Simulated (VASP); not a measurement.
Write the native input for VASP 6.6.1 that does the following.

- Task: relaxation of cell and atoms
- Functional: PBE
- Potentials or basis: VASP PAW PBE potentials, release 64 (Cd, Fe)
- Cutoff: 600 eV
- k mesh: 12 × 12 × 12
- Occupations: gaussian, width 0.1 eV
- Spin: no spin polarisation
- Dipole correction: no
- Further INCAR settings: ALGO = Fast; EDIFF = 1e-06; IBRION = 2; EDIFFG = -0.01; NSW = 80; ISIF = 3

The structure of Cd3Fe lies in POSCAR:

```
Cd3Fe
1.0
    0.0000000000      3.3620524758      3.3620524758
    3.3620524758      0.0000000000      3.3620524758
    3.3620524758      3.3620524758      0.0000000000
Cd Fe
3 1
Direct
    0.2500000000      0.2500000000      0.2500000000
    0.7500000000      0.7500000000      0.7500000000
    0.5000000000      0.5000000000      0.5000000000
    0.0000000000      0.0000000000      0.0000000000
```

The input as run:

INCAR

```
PREC = Accurate
ENCUT = 600
EDIFF = 1E-6
ISMEAR = 0
SIGMA = 0.1
LREAL = False
LASPH = True
NELM = 60
ALGO = Fast
ISIF = 3
LWAVE = False
LCHARG = False
GGA = PE
IBRION = 2
NSW = 80
EDIFFG = -0.01
```

KPOINTS

```
Automatic mesh
0
Gamma
  12 12 12
```

Potentials or basis: VASP PAW PBE potentials, release 64 (Cd, Fe).

The run is started by

```bash
$ cat potpaw_PBE.64/Cd/POTCAR potpaw_PBE.64/Fe/POTCAR > POTCAR
$ mpirun -np 1 vasp_std > vasp.out
```

It gave:

The relaxed volume is 18.19 Å³/atom, the relaxed cell is a = 4.686 Å, b = 4.686 Å, c = 4.686 Å, α = 60.00°, β = 60.00°, γ = 60.00° and the space group after relaxing (to 0.1 Å) is Fm-3m (No. 225). The energy gained by relaxing is 8.9 meV/atom and the ionic steps are 3. The pressure after relaxing is 0.0 GPa and the band gap on the k mesh is zero (bands 22 and 23 overlap by 2.96 eV).

Caveat: the run has no spin polarisation.

Run time: 11 min on 1 thread of Intel Xeon 8259CL, on a shared host, peak memory 0.37 GiB.
